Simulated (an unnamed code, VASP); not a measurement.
## ZrGe in VASP and in the unnamed code

INCAR

```
PREC = Accurate
ENCUT = 410
EDIFF = 1E-6
ISMEAR = 0
SIGMA = 0.1
LREAL = F
LASPH = T
NELM = 200
ALGO = Normal
ISIF = 2
LWAVE = F
LCHARG = F
ISPIN = 2
MAGMOM = 1 0
LORBIT = 11
LMAXMIX = 4
LDIPOL = T
IDIPOL = 3
DIPOL = 0.5 0.5 0.294
GGA = PE
NBANDS = 24
GGA_COMPAT = F
NELMDL = -8
```

Contents of KPOINTS:

```
regular mesh
0
Gamma
  4 4 1
```

POSCAR

```
ZrGe
1.0
    3.6979833071      0.5983816285      0.0000000000
   -0.5997144386      3.6977673947      0.0000000000
    0.0000000000      0.0000000000     23.8000000000
Zr Ge
1 1
Direct
    0.0000000000      0.0000000000      0.2941176471
    0.5000000000      0.5000000000      0.2941176471
```

Input for the unnamed code:

```yaml
crystal:
  lattice:
    - [3.6979833071, 0.5983816285, 0.0]
    - [-0.5997144386, 3.6977673947, 0.0]
    - [0.0, 0.0, 23.8]
  atoms:
    - { symbol: Zr, position: [0.0, 0.0, 0.2941176471], spin: 1.0 }
    - { symbol: Ge, position: [0.5, 0.5, 0.2941176471] }
  periodic: [true, true, false]
basis:
  ecutwfc: 420
kpoints:
  mp_grid: { grid: [4, 4, 1] }
hamiltonian:
  xc: pbe
scf:
  occupations: { method: gaussian, width: 0.1 }
  lower_state_search: "off"
output:
  forces: true
  stress: true
  eigenvalues: true
  populations: true
magnetization:
  spin_polarized: true
```

Alike in both runs: task single point; functional PBE; k mesh 4 × 4 × 1; occupations gaussian, width 0.1 eV; collinear spin.

|  | VASP | unnamed code |
| --- | --- | --- |
| version | VASP 6.6.1 | unnamed code |
| potentials or method | VASP PAW PBE potentials, release 64 (Zr_sv, Ge_d) | scalar-relativistic, plane waves, PAW |
| plane-wave cutoff (eV) | 410 | 420 |
| valence electrons in the cell | 26 | 26 |

```csv
,VASP,unnamed code,unnamed code less VASP
gap on the k mesh at the Fermi level (eV),none,none,-
net moment per atom (μB),0.00,0.00,0.000
```

A gap of «none» marks a metal or a gap that the smearing closes. The unnamed code's warnings: seeded moment not kept.

The k mesh is coarse, so the values compare programs but aren't converged.

How long it took:

- unnamed code: 11 s of wall time on 1 thread of an Arm Neoverse V2, started by `dft run input.yaml --threads 1 --pin off --max-ram 2048MiB --backend cpu --events-out ev --progress --plain --runs-dir out`.

Each run was timed once on a shared host, so it is rough. A time includes anything else that the run computed. The unnamed code was a development build.
